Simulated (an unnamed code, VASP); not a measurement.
Ru: VASP beside the unnamed code

```
CELL_PARAMETERS angstrom
2.70580 0.00000 0.00000
-1.35290 2.34329 0.00000
0.00000 0.00000 4.28190
ATOMIC_POSITIONS crystal
Ru 0.31485 0.66667 0.25000
Ru 0.66667 0.33333 0.75000
```

Alike in both runs: task single point; functional PBEsol; k mesh 14 × 14 × 8; occupations gaussian, width 0.1 eV; no spin polarisation.

|  | VASP | unnamed code |
| --- | --- | --- |
| version | VASP 6.6.1 | unnamed code |
| potentials or method | VASP PAW PBE potentials, release 64 (Ru_pv), cutoff 520 eV | plane waves, PAW |
| valence electrons in the cell | 28 | 32 |

```tsv
	VASP	unnamed code	unnamed code less VASP
rms of the force components (eV/Å)	0.177	0.177	-0.0001
```

VASP's potentials were made for PBE, not for PBEsol. Atom by atom the forces differ by 0.000 eV/Å (rms over components). VASP's potentials hold 28 valence electrons a cell and the unnamed code's 32, so a difference there can come from the potentials and not from the codes.
